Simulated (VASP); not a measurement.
# Sc: single point with LDA

Crystal: Sc.

```
CELL_PARAMETERS angstrom
3.23131 0.00000 0.00000
-1.61565 2.79840 0.00000
0.00000 0.00000 4.98572
ATOMIC_POSITIONS crystal
Sc 0.33333 0.66667 0.25000
Sc 0.66667 0.33333 0.75000
```

```
Program                : VASP 6.6.1
Task                   : single point
Functional             : LDA
Potentials or basis    : VASP PAW LDA potentials, release 64 (Sc_sv)
Cutoff                 : 500 eV
k mesh                 : 9 × 9 × 5
Occupations            : fermi-dirac, width 0.02 eV
Spin                   : no spin polarisation
Dipole correction      : no
Further INCAR settings : ALGO = Normal; EDIFF = 1e-06; NBANDS = 18
```

```json
{
 "Pressure": "0.1 GPa",
 "Band gap on the k mesh": "zero (bands 11 and 12 overlap by 1.63 eV)"
}
```

Stress tensor (GPa, compression positive):
```
0.03 0.00 0.00
0.00 0.03 0.00
0.00 0.00 0.13
```

Levels at points of the mesh, in eV from the Fermi level:
```
           k point  band 7  band 8  band 9  band 10  band 11  band 12  band 13  band 14  band 15  band 16
(0.00, 0.00, 0.00)  -27.29  -27.25   -5.22    -1.75     1.01     1.63     1.63     1.99     2.16     2.16
```

Wall time 20 s on 1 thread of Intel Xeon 8481C, with other jobs on the host, peak memory 0.14 GiB.
